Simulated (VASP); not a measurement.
# Ni (P6_3/mmc) in VASP: notebook

The runs below take Ni through single point, with LDA.

All numbers are computed with VASP 6.6.1; they aren't measurements. Logs are shortened: lines on timing, memory, paths and dates and some standing lists are left out, and cuts for length are marked.

## 1. The cell of the first run

Symmetry: P6_3/mmc, No. 194, hexagonal system. The conventional cell has a = 2.481 Å, b = 2.481 Å, c = 8.127 Å, α = 90.00°, β = 90.00°, γ = 120.00°. Ni (site symmetry -3m) has 12 Ni at 2.48 to 2.49 Å within 3.3 Å. Within 3.3 Å of Ni (site symmetry -6m2) lie 12 Ni at 2.48 to 2.49 Å.

This isn't the form of Ni at room conditions, which is fcc.

## 2. Single point, LDA (10.83 Å³/atom)

File INCAR:

```
PREC = Accurate
ENCUT = 520
EDIFF = 1E-6
ISMEAR = -1
SIGMA = 0.1
LREAL = False
LASPH = True
NELM = 80
ALGO = Normal
ISIF = 2
LWAVE = False
LCHARG = False
NBANDS = 28
```

File KPOINTS:

```
Automatic mesh
0
Gamma
  17 17 5
```

File POSCAR:

```
Ni
1.0
    2.4805722260      0.0000000000      0.0000000000
   -1.2402861130      2.1482385636      0.0000000000
    0.0000000000      0.0000000000      8.1273120899
Ni
4
Direct
    0.0000000000      1.0000000000      0.0000000000
    1.0000000000      1.0000000000      0.5000000000
    0.3333333333      0.6666666667      0.2500000000
    0.6666666667      0.3333333333      0.7500000000
```

Potentials or basis: VASP PAW LDA potentials, release 64 (Ni).

The run is started by

```sh
$ cat potpaw_LDA.64/Ni/POTCAR > POTCAR
$ mpirun -np 1 vasp_std > vasp.out
```

OUTCAR:

```text
PREC = Accurate
   ENCUT = 520
   EDIFF = 1E-6
   ISMEAR = -1
   LREAL = False
   LASPH = True
   NELM = 80
   ISIF = 2

 ion  position               nearest neighbor table
   1  0.000  0.000  0.000-   3 2.49   4 2.49   3 2.49   4 2.49   4 2.49   3 2.49
   2  0.000  0.000  0.500-   3 2.49   4 2.49   3 2.49   4 2.49   4 2.49   3 2.49
   3  0.333  0.667  0.250-   1 2.49   2 2.49   1 2.49   2 2.49   1 2.49   2 2.49
   4  0.667  0.333  0.750-   1 2.49   2 2.49   1 2.49   2 2.49   1 2.49   2 2.49

  LATTYP: Found a hexagonal cell.
 ALAT       =     2.4805722260
 C/A-ratio  =     3.2763859906

  Lattice vectors:

 A1 = (   2.4805722260,   0.0000000000,   0.0000000000)
 A2 = (  -1.2402861130,   2.1482385636,   0.0000000000)
 A3 = (   0.0000000000,   0.0000000000,   8.1273120899)

Analysis of symmetry for initial positions (statically):
=====================================================================
 Subroutine PRICEL returns:
 Original cell was already a primitive cell.

 Routine SETGRP: Setting up the symmetry group for a
 hexagonal supercell.

 Subroutine GETGRP returns: Found 24 space group operations
 (whereof 12 operations were pure point group operations)
 out of a pool of 24 trial point group operations.

The static configuration has the point symmetry D_3d.
 The point group associated with its full space group is D_6h.

Analysis of symmetry for dynamics (positions and initial velocities):
=====================================================================
 Subroutine PRICEL returns:
 Original cell was already a primitive cell.

 Routine SETGRP: Setting up the symmetry group for a
 hexagonal supercell.

 Subroutine GETGRP returns: Found 24 space group operations
 (whereof 12 operations were pure point group operations)
 out of a pool of 24 trial point group operations.

The dynamic configuration has the point symmetry D_3d.
 The point group associated with its full space group is D_6h.

 Subroutine INISYM returns: Found 24 space group operations
 (whereof 12 operations are pure point group operations),
 and found     1 'primitive' translations

----------------------------------------------------------------------------------------

                                     Primitive cell

  volume of cell :      43.3093

  direct lattice vectors                    reciprocal lattice vectors
     2.480572226  0.000000000  0.000000000     0.403132789  0.232748824  0.000000000
    -1.240286113  2.148238564  0.000000000     0.000000000  0.465497649  0.000000000
     0.000000000  0.000000000  8.127312090     0.000000000  0.000000000  0.123041910

  length of vectors
     2.480572226  2.480572226  8.127312090     0.465497649  0.465497649  0.123041910

  position of ions in fractional coordinates (direct lattice)
     0.000000000  0.000000000  0.000000000
     0.000000000  0.000000000  0.500000000
     0.333333333  0.666666667  0.250000000
     0.666666667  0.333333333  0.750000000

  ion indices of the primitive-cell ions
   primitive index   ion index
                 1           1
                 2           2
                 3           3
                 4           4

----------------------------------------------------------------------------------------

 KPOINTS: Automatic mesh

Automatic generation of k-mesh.
 Grid dimensions read from file:
 generate k-points for:   17   17    5

 Generating k-lattice:

  Cartesian coordinates                     Fractional coordinates (reciprocal lattice)
     0.023713693  0.013691107  0.000000000     0.058823529  0.000000000  0.000000000
     0.000000000  0.027382215  0.000000000     0.000000000  0.058823529  0.000000000
     0.000000000  0.000000000  0.024608382     0.000000000  0.000000000  0.200000000

  Length of vectors
     0.027382215  0.027382215  0.024608382

  Shift w.r.t. Gamma in fractional coordinates (k-lattice)
     0.000000000  0.000000000  0.000000000

 Subroutine IBZKPT returns following result:
 ===========================================

 Found     99 irreducible k-points:

 Following reciprocal coordinates:
            Coordinates               Weight
  0.000000  0.000000  0.000000      1.000000
  0.058824  0.000000  0.000000      6.000000
  0.117647  0.000000  0.000000      6.000000
  0.176471  0.000000  0.000000      6.000000
  0.235294  0.000000  0.000000      6.000000
  0.294118  0.000000  0.000000      6.000000
[... 16 lines left out ...]
  0.411765  0.117647  0.000000     12.000000
  0.176471  0.176471  0.000000      6.000000
 [... further k-points ...]
   k-points           NKPTS =     99   k-points in BZ     NKDIM =     99   number of bands    NBANDS=     28
   number of dos      NEDOS =    301   number of ions     NIONS =      4
   total plane-waves  NPLWV =  19440
   dimension x,y,z NGX =    18 NGY =   18 NGZ =   60
   dimension x,y,z NGXF=    36 NGYF=   36 NGZF=  120
   ions per type =               4
   NGX,Y,Z   is equivalent  to a cutoff of  12.06, 12.06, 12.27 a.u.
   NGXF,Y,Z  is equivalent  to a cutoff of  24.13, 24.13, 24.55 a.u.
 SYSTEM =  unknown system
   PREC   = accura    normal or accurate (medium, high low for compatibility)
   ISTART =      0    job   : 0-new  1-cont  2-samecut
   ICHARG =      2    charge: 1-file 2-atom 10-const
   ISPIN  =      1    spin polarized calculation?
   LNONCOLLINEAR =      F non collinear calculations
   LSORBIT =      F    spin-orbit coupling
   LASPH  =      T    aspherical Exc in radial PAW
   ENCUT  =  520.0 eV  38.22 Ry    6.18 a.u.   4.61  4.61 15.11*2*pi/ulx,y,z
   NELM   =     80;   NELMIN=  2; NELMDL= -5     # of ELM steps
   EDIFF  = 0.1E-05   stopping-criterion for ELM
   LREAL  =      F    real-space projection
   EDIFFG = 0.1E-04   stopping-criterion for IOM
   NSW    =      0    number of steps for IOM
   IBRION =     -1    ionic relax: 0-MD 1-quasi-New 2-CG
   NFREE  =      0    steps in history (QN), initial steepest desc. (CG)
   ISIF   =      2    stress and relaxation
   ISYM   =      2    0-nonsym 1-usesym 2-fastsym
   POTIM  = 0.5000    time-step for ionic-motion
   TEBEG  =    0.0;   TEEND  =   0.0 temperature during run
   PSTRESS=    0.0 pullay stress
   NELECT =      40.0000    total number of electrons
   NUPDOWN=      -1.0000    fix difference up-down
   EMIN   =  10.00;   EMAX   =-10.00  energy-range for DOS
   EFERMI =   0.00;   METHOD = LEGACY
   ISMEAR =    -1;   SIGMA  =   0.10  broadening in eV -4-tet -1-fermi 0-gaus
   EFERMI_NEDOS =   21; number of points for ismear=-14 and -15
   IALGO  =     38    algorithm
   IMIX   =      4    mixing-type and parameters
     AMIX     =   0.40;   BMIX     =  1.00
     AMIX_MAG =   1.60;   BMIX_MAG =  1.00
  volume/ion in A,a.u.               =      10.83        73.07
  Fermi-wavevector in a.u.,A,eV,Ry     =   1.594291  3.012774 34.582816  2.541765
  Thomas-Fermi vector in A             =   2.692389
   LORBIT       =      0    0 simple, 1 ext, 2 COOP (PROOUT), +10 PAW based schemes
   GGA     = CA    functional components
   LHFCALC =     F    Hartree Fock is set to
   AEXX    =    0.0000 exact exchange contribution
   IVDW    =     0    specifies the selected vdW correction
   LEPSILON=     F    determine dielectric tensor
   LRPA    =     F    only Hartree local field effects (RPA)
 non-spin polarized calculation
  energy-cutoff  :      520.00
  volume of cell :       43.31
 maximum number of plane-waves:      1184
   NGX =  9   NGY =  9   NGZ = 31

 number of electron      40.0000017 magnetization

 Free energy of the ion-electron system (eV)
  ---------------------------------------------------
  ext. energy  EPLUGINS =         0.00000000
  ---------------------------------------------------
  free energy    TOTEN  =       -26.14367510 eV

  energy without entropy =      -25.78472779  energy(sigma->0) =      -25.96420145

 E-fermi :   8.9766     XC(G=0): -13.6395

 val. band max:        8.9731038623   @ k =   0.4118   0.0000   0.4000
 cond. band min:       8.9771305633   @ k =   0.2353   0.2353   0.2000
 fundamental gap:      0.0040267010
 Fermi energy:         8.9765524829

 k-point     1 :       0.0000    0.0000    0.0000
  band No.  band energies     occupation
      1       0.0976      2.00000
      2       2.3387      2.00000
      3       2.3387      2.00000
      4       4.4799      2.00000
      5       6.6842      2.00000
      6       6.7121      2.00000
[... 20 lines left out ...]
     27      23.6077      0.00000
     28      31.6118      0.00000

 k-point     2 :       0.0588    0.0000    0.0000
  band No.  band energies     occupation
      1       0.2188      2.00000
      2       2.4457      2.00000
      3       2.4457      2.00000
      4       4.5590      2.00000
      5       6.6178      2.00000
      6       6.6793      2.00000
[... 20 lines left out ...]
     27      23.6960      0.00000
     28      30.5450      0.00000

 k-point     3 :       0.1176    0.0000    0.0000
  band No.  band energies     occupation
      1       0.5777      2.00000
      2       2.7560      2.00000
      3       2.7561      2.00000
      4       4.7807      2.00000
      5       6.4672      2.00000
      6       6.5943      2.00000
[... 20 lines left out ...]
     27      23.9556      0.00000
     28      27.8076      0.00000

 k-point     4 :       0.1765    0.0000    0.0000
  band No.  band energies     occupation
      1       1.1579      2.00000
      2       3.2321      2.00000
      3       3.2324      2.00000
      4       5.0910      2.00000
      5       6.3020      2.00000
      6       6.4613      2.00000
[... 578 lines left out ...]
     27      18.6072      0.00000
     28      19.1203      0.00000

 k-point    23 :       0.4118    0.1176    0.0000
  band No.  band energies     occupation
      1       4.7353      2.00000
      2       4.8242      2.00000
      3       5.1878      2.00000
      4       5.4443      2.00000
      5       5.8088      2.00000
      6       5.8129      2.00000
[... 20 lines left out ...]
     27      19.4403      0.00000
     28      19.8613      0.00000

 k-point    24 :       0.1765    0.1765    0.0000
  band No.  band energies     occupation
      1       3.0438      2.00000
      2       4.5027      2.00000
      3       4.5068      2.00000
      4       5.7614      2.00000
      5       5.8740      2.00000
      6       6.0211      2.00000
[... 20 lines left out ...]
     27      21.4798      0.00000
     28      23.4128      0.00000

 [... further k-points ...]

------------------------ aborting loop because EDIFF is reached ----------------------------------------

  FORCE on cell =-STRESS in cart. coord.  units (eV):
  Direction    XX          YY          ZZ          XY          YZ          ZX
  --------------------------------------------------------------------------------------
  -------------------------------------------------------------------------------------
  Total       -4.3978651     -4.3978651     -4.3905676      0.0000000      0.0000000      0.0000000
  in kB     -162.6938597   -162.6938597   -162.4238973      0.0000000      0.0000000      0.0000000
  external PRESSURE =    -162.6038722 kB  Pullay stress =       0.0000000 kB

 VOLUME and BASIS-vectors are now :
 -----------------------------------------------------------------------------
  energy-cutoff  :      520.00
  volume of cell :       43.31
      direct lattice vectors                 reciprocal lattice vectors
     2.480572226  0.000000000  0.000000000     0.403132789  0.232748824  0.000000000
    -1.240286113  2.148238564  0.000000000     0.000000000  0.465497649  0.000000000
     0.000000000  0.000000000  8.127312090     0.000000000  0.000000000  0.123041910

 POSITION                                       TOTAL-FORCE (eV/Angst)
 -----------------------------------------------------------------------------------
      0.00000      0.00000      0.00000        -0.000000      0.000000      0.000000
      0.00000      0.00000      4.06366        -0.000000      0.000000      0.000000
     -0.00000      1.43216      2.03183         0.000000      0.000000      0.000000
      1.24029      0.71608      6.09548        -0.000000     -0.000000     -0.000000
 -----------------------------------------------------------------------------------
    total drift:                                0.000000     -0.000000      0.000000

  FREE ENERGIE OF THE ION-ELECTRON SYSTEM (eV)
  ---------------------------------------------------
  free  energy   TOTEN  =       -26.1436750997 eV

  energy  without entropy=      -25.7847277930  energy(sigma->0) =      -25.96420145
```

It took 87 s on 1 thread of Intel Xeon Platinum 8259CL at 2.50GHz (Skylake/Cascade Lake), shared host; peak memory 0.2 GiB.

Results:

```
Free energy            : -26.1437 eV
Pressure               : -16.3 GPa
Band gap on the k mesh : zero (bands 20 and 21 overlap by 0.57 eV)
```

Levels at points of the mesh, in eV from the Fermi level:
| k point | band 16 | band 17 | band 18 | band 19 | band 20 | band 21 | band 22 | band 23 | band 24 | band 25 |
| --- | --- | --- | --- | --- | --- | --- | --- | --- | --- | --- |
| (0.00, 0.00, 0.00) | -0.98 | -0.98 | -0.68 | -0.68 | -0.45 | -0.45 | -0.16 | -0.09 | -0.09 | 6.02 |

Caveat: the cell stands under tension; the run has no spin polarisation. Spin polarisation is off, so any magnetic state and its effect on volume and gap are missing.

## 3. Single point, LDA (11.23 Å³/atom)

This run uses another cell than the first one, of 11.23 Å³/atom.

File INCAR:

```
SYSTEM = Ni
PREC = Accurate
ENCUT = 520
EDIFF = 1E-6
ISMEAR = -1
SIGMA = 0.1
LREAL = .FALSE.
LASPH = .TRUE.
NELM = 80
ALGO = Normal
ISIF = 2
LWAVE = .FALSE.
LCHARG = .FALSE.
GGA = CA
NBANDS = 28
```

File KPOINTS:

```
Automatic mesh
0
G
  17 17 5
  0 0 0
```

File POSCAR:

```
Ni
1.0
    2.5108260884      0.0000000000      0.0000000000
   -1.2554130442      2.1744391771      0.0000000000
    0.0000000000      0.0000000000      8.2264354211
Ni
4
Direct
    0.0000000000      1.0000000000      0.0000000000
    1.0000000000      1.0000000000      0.5000000000
    0.3333333333      0.6666666667      0.2500000000
    0.6666666667      0.3333333333      0.7500000000
```

Potentials or basis: VASP PAW LDA potentials, release 64 (Ni).

The run is started by

```sh
$ cat potpaw_LDA.64/Ni/POTCAR > POTCAR
$ mpirun -np 1 vasp_std > vasp.out
```

It took 1.8 min on 1 thread of Intel Xeon Platinum 8259CL at 2.50GHz (Skylake/Cascade Lake), shared host; peak memory 0.21 GiB.

Results (log left out):

| Quantity | Value |
| --- | --- |
| Free energy | -25.9534 eV |
| Pressure | -21.7 GPa |
| Band gap on the k mesh | zero (bands 20 and 21 overlap by 0.54 eV) |

Levels at points of the mesh, in eV from the Fermi level:
| k point | band 17 | band 18 | band 19 | band 20 | band 21 | band 22 | band 23 | band 24 |
| --- | --- | --- | --- | --- | --- | --- | --- | --- |
| (0.00, 0.00, 0.00) | -0.93 | -0.65 | -0.65 | -0.43 | -0.43 | -0.09 | -0.09 | -0.09 |

Caveat: the cell stands under tension; the run has no spin polarisation.

## 4. Single point, LDA

This run uses another cell than the first one, of 10.03 Å³/atom.

File INCAR:

```
SYSTEM = Ni
ALGO = Normal
EDIFF = 1E-6
ENCUT = 520
ISIF = 2
ISMEAR = -1
LASPH = .TRUE.
LCHARG = .FALSE.
LREAL = .FALSE.
LWAVE = .FALSE.
NBANDS = 28
NELM = 60
PREC = Accurate
SIGMA = 0.1
```

File KPOINTS:

```
k-points
0
G
  20 20 6
  0 0 0
```

File POSCAR:

```
Ni
1.0
    2.4177457299      0.0000000000      0.0000000000
   -1.2088728649      2.0938292220      0.0000000000
    0.0000000000      0.0000000000      7.9214682383
Ni
4
Direct
    0.0000000000      1.0000000000      0.0000000000
    1.0000000000      1.0000000000      0.5000000000
    0.3333333333      0.6666666667      0.2500000000
    0.6666666667      0.3333333333      0.7500000000
```

The run is started by

```sh
$ cat potpaw_LDA.64/Ni/POTCAR > POTCAR
$ mpirun -np 1 vasp_std > vasp.out
```

Run time: 2.4 min. Hardware: 1 thread of Intel Xeon Platinum 8259CL at 2.50GHz (Skylake/Cascade Lake), shared host; peak memory 0.25 GiB.

The run converged. Its results:

```yaml
Free_energy: -26.3177 eV
Pressure: -0.1 GPa
Band_gap_on_the_k_mesh: zero (bands 20 and 21 overlap by 0.64 eV)
```

Levels at points of the mesh, in eV from the Fermi level:
```csv
k point,band 18,band 19,band 20,band 21,band 22,band 23
"(0.00, 0.00, 0.00)",-0.76,-0.76,-0.50,-0.50,-0.32,-0.09
"(0.50, 0.00, 0.00)",0.10,0.10,0.12,0.36,1.47,2.84
"(0.00, 0.00, 0.50)",-0.93,-0.93,-0.93,-0.27,-0.27,-0.27
"(0.50, 0.00, 0.50)",-0.01,0.09,0.09,1.59,1.59,3.08
```

Caveat: the run has no spin polarisation.

## 5. Overview

```tsv
cell	k mesh	gap on the mesh (eV)	pressure (GPa)
a = 2.481, b = 2.481, c = 8.127 Å, angles 90.0, 90.0, 120.0°, 4 atoms	17 × 17 × 5	none	-16.3
a = 2.511, b = 2.511, c = 8.226 Å, angles 90.0, 90.0, 120.0°, 4 atoms	17 × 17 × 5	none	-21.7
a = 2.418, b = 2.418, c = 7.921 Å, angles 90.0, 90.0, 120.0°, 4 atoms	20 × 20 × 6	none	-0.1
```

Alike in all rows: task single point; level LDA; potentials or basis VASP PAW LDA potentials, release 64 (Ni); no spin polarisation; cutoff (eV) 520; smearing fermi-dirac 0.1 eV.

Caveats: the run has no spin polarisation; the cell stands under tension (at least some runs).

Total energies depend on the potentials used, so only differences within one code and one set of settings carry meaning.
